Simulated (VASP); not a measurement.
# SiS3 (P6_3/mmc) in VASP: notebook

The runs below take SiS3 through single point, with r2SCAN.

All numbers are computed with VASP 6.6.1; they aren't measurements. Logs are shortened: lines on timing, memory, paths and dates and some standing lists are left out, and cuts for length are marked.

### Step 1. The cell of the first run

The structure is hexagonal, space group P6_3/mmc (No. 194). Conventional cell: a = 5.736 Å, b = 5.736 Å, c = 5.083 Å, α = 90.00°, β = 90.00°, γ = 120.00°. Within 3.8 Å of Si (site symmetry -6m2) lie 12 S at 2.87 to 2.89 Å. S (site symmetry mm2) has 2 S at 2.31 Å and 4 Si at 2.87 to 2.89 Å within 3.0 Å.

### Step 2. Single point, r2SCAN

Contents of POSCAR:

```
SiS3
1.0
    5.7358445318      0.0000000000      0.0000000000
   -2.8679222659      4.9673870767      0.0000000000
    0.0000000000      0.0000000000      5.0830928338
Si S
2 6
Direct
    0.3333333333      0.6666666667      0.2500000000
    0.6666666667      0.3333333333      0.7500000000
    0.8006639883      0.6013279766      0.2500000000
    0.1993360117      0.8006639883      0.7500000000
    0.3986720234      0.1993360117      0.2500000000
    0.1993360117      0.3986720234      0.7500000000
    0.8006639883      0.1993360117      0.2500000000
    0.6013279766      0.8006639883      0.7500000000
```

Contents of INCAR.step1:

```
ALGO = Normal
EDIFF = 1E-4
ENCUT = 520
GGA = PE
ISMEAR = 0
LASPH = T
LCHARG = F
LREAL = F
LWAVE = T
NBANDS = 32
NELM = 60
PREC = Accurate
SIGMA = 0.1
```

Contents of INCAR.step2:

```
ALGO = Normal
EDIFF = 1E-6
ENCUT = 520
ISIF = 2
ISMEAR = 0
ISTART = 1
LASPH = T
LCHARG = T
LELF = T
LMIXTAU = T
LREAL = F
LVHAR = T
LWAVE = F
METAGGA = R2SCAN
NBANDS = 32
NELM = 60
PREC = Accurate
SIGMA = 0.1
```

Contents of KPOINTS:

```
k-points
0
Gamma
  3 3 4
```

Potentials or basis: VASP PAW PBE potentials, release 64 (Si, S).

Run with:

```console
$ cat potpaw_PBE.64/Si/POTCAR potpaw_PBE.64/S/POTCAR > POTCAR
$ cp INCAR.step1 INCAR
$ mpirun -np 1 vasp_std > vasp.out
$ cp INCAR.step2 INCAR
$ mpirun -np 1 vasp_std > vasp.out
```

OUTCAR:

```text
EDIFF = 1E-6
   ENCUT = 520
   ISIF = 2
   ISMEAR = 0
   ISTART = 1
   LASPH = T
   LREAL = F
   METAGGA = R2SCAN
   NELM = 60
   PREC = Accurate

 ion  position               nearest neighbor table
   1  0.333  0.667  0.250-   4 2.87   4 2.87   8 2.87   8 2.87   6 2.87   6 2.87   3 2.89   5 2.89
                             7 2.89   7 2.89   3 2.89   5 2.89
   2  0.667  0.333  0.750-   7 2.87   7 2.87   5 2.87   5 2.87   3 2.87   3 2.87   6 2.89   8 2.89
                             4 2.89   4 2.89   6 2.89   8 2.89
   3  0.801  0.601  0.250-   5 2.31   7 2.31   2 2.87   2 2.87   1 2.89   1 2.89
   4  0.199  0.801  0.750-   8 2.31   6 2.31   1 2.87   1 2.87   2 2.89   2 2.89
   5  0.399  0.199  0.250-   7 2.31   3 2.31   2 2.87   2 2.87   1 2.89   1 2.89
   6  0.199  0.399  0.750-   4 2.31   8 2.31   1 2.87   1 2.87   2 2.89   2 2.89
   7  0.801  0.199  0.250-   5 2.31   3 2.31   2 2.87   2 2.87   1 2.89   1 2.89
   8  0.601  0.801  0.750-   4 2.31   6 2.31   1 2.87   1 2.87   2 2.89   2 2.89

  LATTYP: Found a hexagonal cell.
 ALAT       =     5.7358445318
 C/A-ratio  =     0.8861978050

  Lattice vectors:

 A1 = (   5.7358445318,   0.0000000000,   0.0000000000)
 A2 = (  -2.8679222659,   4.9673870767,   0.0000000000)
 A3 = (   0.0000000000,   0.0000000000,   5.0830928338)

Analysis of symmetry for initial positions (statically):
=====================================================================
 Subroutine PRICEL returns:
 Original cell was already a primitive cell.

 Routine SETGRP: Setting up the symmetry group for a
 hexagonal supercell.

 Subroutine GETGRP returns: Found 24 space group operations
 (whereof 12 operations were pure point group operations)
 out of a pool of 24 trial point group operations.

The static configuration has the point symmetry D_3d.
 The point group associated with its full space group is D_6h.

Analysis of symmetry for dynamics (positions and initial velocities):
=====================================================================
 Subroutine PRICEL returns:
 Original cell was already a primitive cell.

 Routine SETGRP: Setting up the symmetry group for a
 hexagonal supercell.

 Subroutine GETGRP returns: Found 24 space group operations
 (whereof 12 operations were pure point group operations)
 out of a pool of 24 trial point group operations.

The dynamic configuration has the point symmetry D_3d.
 The point group associated with its full space group is D_6h.

 Subroutine INISYM returns: Found 24 space group operations
 (whereof 12 operations are pure point group operations),
 and found     1 'primitive' translations

----------------------------------------------------------------------------------------

                                     Primitive cell

  volume of cell :     144.8283

  direct lattice vectors                    reciprocal lattice vectors
     5.735844532  0.000000000  0.000000000     0.174342243  0.100656541  0.000000000
    -2.867922266  4.967387077  0.000000000     0.000000000  0.201313082  0.000000000
     0.000000000  0.000000000  5.083092834     0.000000000  0.000000000  0.196730619

  length of vectors
     5.735844532  5.735844532  5.083092834     0.201313082  0.201313082  0.196730619

  position of ions in fractional coordinates (direct lattice)
     0.333333333  0.666666667  0.250000000
     0.666666667  0.333333333  0.750000000
     0.800663988  0.601327977  0.250000000
     0.199336012  0.800663988  0.750000000
     0.398672023  0.199336012  0.250000000
     0.199336012  0.398672023  0.750000000
     0.800663988  0.199336012  0.250000000
     0.601327977  0.800663988  0.750000000

  ion indices of the primitive-cell ions
   primitive index   ion index
                 1           1
                 2           2
                 3           3
                 4           4
                 5           5
                 6           6
                 7           7
                 8           8

----------------------------------------------------------------------------------------

 KPOINTS: k-points

Automatic generation of k-mesh.
 Grid dimensions read from file:
 generate k-points for:    3    3    4

 Generating k-lattice:

  Cartesian coordinates                     Fractional coordinates (reciprocal lattice)
     0.058114081  0.033552180  0.000000000     0.333333333  0.000000000  0.000000000
     0.000000000  0.067104361  0.000000000     0.000000000  0.333333333  0.000000000
     0.000000000  0.000000000  0.049182655     0.000000000  0.000000000  0.250000000

  Length of vectors
     0.067104361  0.067104361  0.049182655

  Shift w.r.t. Gamma in fractional coordinates (k-lattice)
     0.000000000  0.000000000  0.000000000

 Subroutine IBZKPT returns following result:
 ===========================================

 Found      9 irreducible k-points:

 Following reciprocal coordinates:
            Coordinates               Weight
  0.000000  0.000000  0.000000      1.000000
  0.333333 -0.000000  0.000000      6.000000
  0.333333  0.333333  0.000000      2.000000
  0.000000  0.000000  0.250000      2.000000
  0.333333 -0.000000  0.250000     12.000000
  0.333333  0.333333  0.250000      4.000000
  0.000000  0.000000  0.500000      1.000000
  0.333333 -0.000000  0.500000      6.000000
  0.333333  0.333333  0.500000      2.000000
   k-points           NKPTS =      9   k-points in BZ     NKDIM =      9   number of bands    NBANDS=     32
   number of dos      NEDOS =    301   number of ions     NIONS =      8
   total plane-waves  NPLWV =  92160
   dimension x,y,z NGX =    48 NGY =   48 NGZ =   40
   dimension x,y,z NGXF=    96 NGYF=   96 NGZF=   80
   ions per type =               2   6
   NGX,Y,Z   is equivalent  to a cutoff of  13.91, 13.91, 13.08 a.u.
   NGXF,Y,Z  is equivalent  to a cutoff of  27.82, 27.82, 26.16 a.u.
 SYSTEM =  unknown system
   PREC   = accura    normal or accurate (medium, high low for compatibility)
   ISTART =      1    job   : 0-new  1-cont  2-samecut
   ICHARG =      0    charge: 1-file 2-atom 10-const
   ISPIN  =      1    spin polarized calculation?
   LNONCOLLINEAR =      F non collinear calculations
   LSORBIT =      F    spin-orbit coupling
   LASPH  =      T    aspherical Exc in radial PAW
   ENCUT  =  520.0 eV  38.22 Ry    6.18 a.u.  10.66 10.66  9.45*2*pi/ulx,y,z
   NELM   =     60;   NELMIN=  2; NELMDL=  0     # of ELM steps
   EDIFF  = 0.1E-05   stopping-criterion for ELM
   LREAL  =      F    real-space projection
   EDIFFG = 0.1E-04   stopping-criterion for IOM
   NSW    =      0    number of steps for IOM
   IBRION =     -1    ionic relax: 0-MD 1-quasi-New 2-CG
   NFREE  =      0    steps in history (QN), initial steepest desc. (CG)
   ISIF   =      2    stress and relaxation
   ISYM   =      2    0-nonsym 1-usesym 2-fastsym
   POTIM  = 0.5000    time-step for ionic-motion
   TEBEG  =    0.0;   TEEND  =   0.0 temperature during run
   PSTRESS=    0.0 pullay stress
   NELECT =      44.0000    total number of electrons
   NUPDOWN=      -1.0000    fix difference up-down
   EMIN   =  10.00;   EMAX   =-10.00  energy-range for DOS
   EFERMI =   0.00;   METHOD = LEGACY
   ISMEAR =     0;   SIGMA  =   0.10  broadening in eV -4-tet -1-fermi 0-gaus
   EFERMI_NEDOS =   21; number of points for ismear=-14 and -15
   IALGO  =     38    algorithm
   IMIX   =      4    mixing-type and parameters
     AMIX     =   0.40;   BMIX     =  1.00
     AMIX_MAG =   1.60;   BMIX_MAG =  1.00
  volume/ion in A,a.u.               =      18.10       122.17
  Fermi-wavevector in a.u.,A,eV,Ry     =   1.100545  2.079729 16.479375  1.211200
  Thomas-Fermi vector in A             =   2.236958
   LORBIT       =      0    0 simple, 1 ext, 2 COOP (PROOUT), +10 PAW based schemes
   METAGGA = R2SCAN    functional components
   LHFCALC =     F    Hartree Fock is set to
   AEXX    =    0.0000 exact exchange contribution
   IVDW    =     0    specifies the selected vdW correction
   LEPSILON=     F    determine dielectric tensor
   LRPA    =     F    only Hartree local field effects (RPA)
 non-spin polarized calculation
 Gauss-broadening in eV      SIGMA  =   0.10
  energy-cutoff  :      520.00
  volume of cell :      144.83
 maximum number of plane-waves:      3943
 NGX is ok and might be reduce to    42

 number of electron      43.9999995 magnetization

 Free energy of the ion-electron system (eV)
  ---------------------------------------------------
  ext. energy  EPLUGINS =         0.00000000
  ---------------------------------------------------
  free energy    TOTEN  =       -58.16867889 eV

  energy without entropy =      -58.14940907  energy(sigma->0) =      -58.15904398

 E-fermi :   6.7673     XC(G=0): -10.8125

 val. band max:        6.6492068012   @ k =   0.0000   0.0000   0.2500
 cond. band min:       6.8077249093   @ k =   0.3333   0.3333   0.2500
 fundamental gap:      0.1585181082
 Fermi energy:         6.7672571545

 k-point     1 :       0.0000    0.0000    0.0000
  band No.  band energies     occupation
      1     -11.3435      2.00000
      2     -10.0353      2.00000
      3      -6.2489      2.00000
      4      -6.2489      2.00000
      5      -6.0554      2.00000
      6      -6.0554      2.00000
[... 24 lines left out ...]
     31      11.6599      0.00000
     32      11.6599      0.00000

 k-point     2 :       0.3333   -0.0000    0.0000
  band No.  band energies     occupation
      1     -11.0271      2.00000
      2     -10.2566      2.00000
      3      -7.0426      2.00000
      4      -6.7173      2.00000
      5      -5.9075      2.00000
      6      -5.6024      2.00000
[... 24 lines left out ...]
     31      10.9947      0.00000
     32      11.5420      0.00000
[... 208 lines left out ...]
     31      11.2622      0.00000
     32      11.2622      0.00000

 k-point     9 :       0.3333    0.3333    0.5000
  band No.  band energies     occupation
      1     -10.4974      2.00000
      2     -10.4974      2.00000
      3      -6.6937      2.00000
      4      -6.6937      2.00000
      5      -6.4543      2.00000
      6      -6.4543      2.00000
[... 24 lines left out ...]
     31       9.7176      0.00000
     32       9.7176      0.00000

------------------------ aborting loop because EDIFF is reached ----------------------------------------

  FORCE on cell =-STRESS in cart. coord.  units (eV):
  Direction    XX          YY          ZZ          XY          YZ          ZX
  --------------------------------------------------------------------------------------
  -------------------------------------------------------------------------------------
  Total       -0.1570162     -0.1570162     -0.2969126      0.0000000      0.0000000      0.0000000
  in kB       -1.7370071     -1.7370071     -3.2846255      0.0000000      0.0000000      0.0000000
  external PRESSURE =      -2.2528799 kB  Pullay stress =       0.0000000 kB

 VOLUME and BASIS-vectors are now :
 -----------------------------------------------------------------------------
  energy-cutoff  :      520.00
  volume of cell :      144.83
      direct lattice vectors                 reciprocal lattice vectors
     5.735844532  0.000000000  0.000000000     0.174342243  0.100656541  0.000000000
    -2.867922266  4.967387077  0.000000000     0.000000000  0.201313082  0.000000000
     0.000000000  0.000000000  5.083092834     0.000000000  0.000000000  0.196730619

 POSITION                                       TOTAL-FORCE (eV/Angst)
 -----------------------------------------------------------------------------------
     -0.00000      3.31159      1.27077        -0.000000     -0.000000      0.000000
      2.86792      1.65580      3.81232        -0.000000     -0.000000      0.000000
      2.86792      2.98703      1.27077        -0.000000     -0.074920      0.000000
     -1.15288      3.97721      3.81232         0.064883     -0.037460      0.000000
      1.71504      0.99018      1.27077         0.064883      0.037460     -0.000000
     -0.00000      1.98036      3.81232        -0.000000      0.074920     -0.000000
      4.02080      0.99018      1.27077        -0.064883      0.037460     -0.000000
      1.15288      3.97721      3.81232        -0.064883     -0.037460      0.000000
 -----------------------------------------------------------------------------------
    total drift:                               -0.000000      0.000000      0.000000

  FREE ENERGIE OF THE ION-ELECTRON SYSTEM (eV)
  ---------------------------------------------------
  free  energy   TOTEN  =       -58.1686788932 eV

  energy  without entropy=      -58.1494090750  energy(sigma->0) =      -58.15904398
```

Run time: 2.2 min. Hardware: 1 thread of Intel Xeon 6975P-C (Granite Rapids), shared host; peak memory 0.31 GiB.

Results:

```
Free energy            : -58.1687 eV
Pressure               : -0.2 GPa
Largest force          : 0.075 eV/Å
Band gap on the k mesh : zero (bands 22 and 23 overlap by 1.58 eV)
```

Forces on the atoms (eV/Å):
```
Si   0.000  0.000  0.000
Si   0.000  0.000  0.000
S    0.000 -0.075  0.000
S    0.065 -0.037  0.000
S    0.065  0.037  0.000
S    0.000  0.075  0.000
S   -0.065  0.037  0.000
S   -0.065 -0.037  0.000
```

Caveat: the k points lie up to 0.42 Å⁻¹ apart, too coarse for converged energies and pressures of a metal; the PAW data sets were made with another functional, which shifts forces and pressure a little.

[end of part 1 of 3]

The gap in the log of VASP goes by the Fermi energy; the results here count the filled bands.